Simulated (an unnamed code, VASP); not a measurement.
One calculation of In, two programs

```
In
1.0
    -1.69510    1.69510    2.39225
     1.69510   -1.69510    2.39225
     1.69510    1.69510   -2.39225
In
1
Direct
  0.00000 0.00000 0.00000
```

Alike in both runs: functional PBE; k mesh 18 × 18 × 18; occupations gaussian, width 0.1 eV; no spin polarisation.

The unnamed code relaxed the structure, and its values are those at the end. VASP's run is a single point on that final structure, the one shown.

|  | VASP | unnamed code |
| --- | --- | --- |
| version | VASP 6.6.1 | unnamed code |
| potentials or method | VASP PAW PBE potentials, release 64 (In_d) | scalar-relativistic, plane waves, PAW |
| plane-wave cutoff (eV) | 520 | 420 |
| valence electrons in the cell | 13 | 13 |

|  | VASP | unnamed code | unnamed code less VASP |
| --- | --- | --- | --- |
| gap on the k mesh at the Fermi level (eV) | none | none | - |
| pressure (GPa) | 0.0 | 0.0 | +0.03 |

A gap of «none» marks a metal or a gap that the smearing closes.

How long it took:

- unnamed code: 92 s of wall time on 1 thread of an Arm Neoverse V1, started by `dft run input.yaml --threads 1 --pin off --max-ram 2560MiB --backend cpu --events-out ev --progress --plain --runs-dir out`.

Each time is that of a single run on a host shared with other jobs, which can slow it. The unnamed code's time covers its whole relaxation, of 10 steps. The unnamed code was a development build.
